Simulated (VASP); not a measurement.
## Se: single point with PBE

Se:

```xyz
2
Lattice="2.0009 -1.1552 3.2705 0.0000 2.3104 3.2705 -2.0009 -1.1552 3.2705" Properties=species:S:1:pos:R:3 pbc="T T T"
Se    0.0000    0.0000    2.4529
Se    0.0000    0.0000   -2.4529
```

This isn't the form of Se at room conditions, which is trigonal, of chains.

```
Program                : VASP 6.6.1
Task                   : single point
Functional             : PBE
Potentials or basis    : VASP PAW PBE potentials, release 64 (Se)
Cutoff                 : 500 eV
k mesh                 : 13 × 13 × 13
Occupations            : fermi-dirac, width 0.08 eV
Spin                   : no spin polarisation
Dipole correction      : no
Further INCAR settings : ALGO = Normal; EDIFF = 1e-06; NBANDS = 13
```

The pressure is 0.0 GPa and the band gap on the k mesh is zero (bands 6 and 7 overlap by 4.65 eV).

Levels at points of the mesh, in eV from the Fermi level:
| k point | band 2 | band 3 | band 4 | band 5 | band 6 | band 7 | band 8 | band 9 | band 10 | band 11 |
| --- | --- | --- | --- | --- | --- | --- | --- | --- | --- | --- |
| (0.00, 0.00, 0.00) | -9.85 | -3.31 | -3.30 | -3.30 | 1.39 | 1.39 | 1.39 | 5.87 | 5.88 | 5.88 |

Run time: 2.2 min on 1 thread of Intel Xeon 8481C, with other jobs on the host, peak memory 0.25 GiB.
